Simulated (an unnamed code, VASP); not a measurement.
# SiC in VASP and in the unnamed code

```
CELL_PARAMETERS angstrom
3.07662 0.00000 0.00000
-1.53831 2.66443 0.00000
0.00000 0.00000 15.09808
ATOMIC_POSITIONS crystal
Si 0.33333 0.66667 0.83299
Si 0.66667 0.33333 0.33299
Si 0.66667 0.33333 0.66650
Si 0.33333 0.66667 0.16650
Si 0.00000 0.00000 0.49973
Si 0.00000 0.00000 0.99973
C 0.00000 0.00000 0.87437
C 0.00000 0.00000 0.37437
C 0.33333 0.66667 0.70800
C 0.66667 0.33333 0.20800
C 0.66667 0.33333 0.54152
C 0.33333 0.66667 0.04152
```

Alike in both runs: task single point; functional HSE06; k mesh 6 × 6 × 2; occupations gaussian, width 0.1 eV; no spin polarisation.

```csv
,VASP,unnamed code
version,VASP 6.6.1,unnamed code
potentials or method,"VASP PAW PBE potentials, release 64 (Si, C)","scalar-relativistic, plane waves, PAW"
plane-wave cutoff (eV),520,420
valence electrons in the cell,48,48
```

```tsv
	VASP	unnamed code	unnamed code less VASP
gap on the k mesh at the Fermi level (eV)	2.92	2.91	-0.004
least direct gap on the mesh (eV)	4.13	4.12	-0.008
pressure (GPa)	-1.1	-0.7	+0.39
traceless stress, the component that is largest in VASP (GPa)	-0.18	-0.19	-0.013
rms of the force components (eV/Å)	0.005	0.005	+0.0005
```

Atom by atom the forces differ by 0.001 eV/Å (rms over components). With one functional, cell and mesh, what is left measures potentials, basis and numerics. The unnamed code's warnings: stress exchange threshold loose, stress scf threshold loose.

Cost of the runs:

- unnamed code: 38 s of wall time on 8 threads of an Intel Xeon at 2.5 GHz (Skylake/Cascade Lake), started by `dft run input.yaml --threads 8 --pin off --max-ram 20480MiB --backend cpu --events-out ev --progress --plain --runs-dir out`.

Each time is that of a single run on a host shared with other jobs, which can slow it. A time includes anything else that the run computed. The unnamed code was a development build. These times show the scale of the cost.
